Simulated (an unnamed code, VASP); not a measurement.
**Zr2N: VASP beside the unnamed code**

```
Zr N
1.0
     4.94044    0.00000    0.00000
     0.00000    4.94044    0.00000
     0.00000    0.00000    3.01081
Zr N
4 2
Cartesian
  1.4636 1.4636 0.0000
  3.4768 3.4768 0.0000
  3.9338 1.0066 1.5054
  1.0066 3.9338 1.5054
  0.0000 0.0000 0.0000
  2.4702 2.4702 1.5054
```

Change from the starting cell: strain -0.080 along x and y, -0.080 along z, atoms carried along.

Alike in both runs: task single point; functional PBEsol; k mesh 10 × 10 × 14; occupations gaussian, width 0.15 eV; no spin polarisation.

|  | VASP | unnamed code |
| --- | --- | --- |
| version | VASP 6.6.1 | unnamed code |
| potentials or method | VASP PAW PBE potentials, release 64 (Zr_sv, N) | scalar-relativistic, plane waves, PAW |
| plane-wave cutoff (eV) | 520 | 420 |
| valence electrons in the cell | 58 | 58 |

|  | VASP | unnamed code | unnamed code less VASP |
| --- | --- | --- | --- |
| gap on the k mesh at the Fermi level (eV) | none | none | - |
| pressure (GPa) | 77.1 | 76.5 | -0.65 |
| traceless stress, the component that is largest in VASP (GPa) | 1.63 | 1.60 | -0.026 |
| rms of the force components (eV/Å) | 0.470 | 0.464 | -0.0063 |

VASP's potentials were made for PBE, not for PBEsol. Atom by atom the forces differ by 0.006 eV/Å (rms over components). A gap of «none» marks a metal or a gap that the smearing closes. Both programs put the cell under a high pressure, so it lies far from rest at this level. With one functional, cell and mesh, what is left measures potentials, basis and numerics.

Noted on VASP's run: the cell as given lies far from equilibrium.

Time and hardware:

|  | VASP | unnamed code |
| --- | --- | --- |
| wall time | not given | 16 s |
| run on | 1 core | 2 threads |
| processor | AMD EPYC 9R45 (Zen 5) | Intel Xeon Platinum 8259CL (Skylake/Cascade Lake) |
| launch command | `mpirun -np 1 vasp_std > vasp.out` | `dft run input.yaml --threads 2 --pin off --max-ram 5120MiB --backend cpu --events-out ev --progress --plain --runs-dir out` |

Each run was timed once on a host shared with other jobs, which can slow it. A time includes anything else that the run computed. The unnamed code was a development build. These times show the scale of the cost.
